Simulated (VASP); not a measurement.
Runs of VASP 6.6.1 on Zr. The structure is that of space group Im-3m (No. 229), or close to it. The cells are those of the table. 

| task | level | cell | cutoff (eV) | gap on the mesh (eV) | pressure (GPa) |
| --- | --- | --- | --- | --- | --- |
| electric field gradients | r2SCAN | a = 3.096 Å, angles 109.5°, 1 atom | 520 | none | (a) |
| electric field gradients | PBE | a = 3.043 Å, angles 109.5°, 1 atom | 520 | none | 4.9 |
| single point | PBE | a = 3.043 Å, angles 109.5°, 1 atom | 520 | none | 4.9 |
| electric field gradients | PBE | a = 3.070 Å, angles 109.5°, 1 atom | 520 | none | 2.3 |
| relaxation of cell and atoms | PBE | relaxed from a = 3.092 Å, angles 109.5°, 1 atom | 600 | none | 0.0 |
| single point | PBE | a = 3.096 Å, angles 109.5°, 1 atom | 520 | none | 0.0 |
| electric field gradients | PBE | a = 3.147 Å, angles 109.5°, 1 atom | 520 | none | -4.0 |
| electric field gradients | PBE | a = 3.096 Å, angles 109.5°, 1 atom | 520 | none | 0.0 |

Alike in all rows: potentials or basis VASP PAW PBE potentials, release 64 (Zr_sv); no spin polarisation; k mesh 16 × 16 × 16; smearing fermi-dirac 0.05 eV.

Q: Fill in the values left out.

A: (a) 0.6.

Caveats: the PAW data sets were made with another functional, which shifts forces and pressure a little (some runs).

A k mesh can miss the band edges, and the runs leave out spin-orbit coupling on Zr.

A gap of «none» marks levels without a gap at the run's occupations.

Timing: 8 timed runs behind this needed 28 s to 2 min of wall time each (median 35 s), on one MPI rank of various AMD EPYC and Intel Xeon processors. Among them: PBE single point (2 runs), 33 to 40 s each; PBE cell relaxation, 61 s. Launch command: `mpirun -np 1 vasp_std > vasp.out`. The times give a sense of scale, and aren't a controlled comparison. The hosts were shared, so the times are rough.
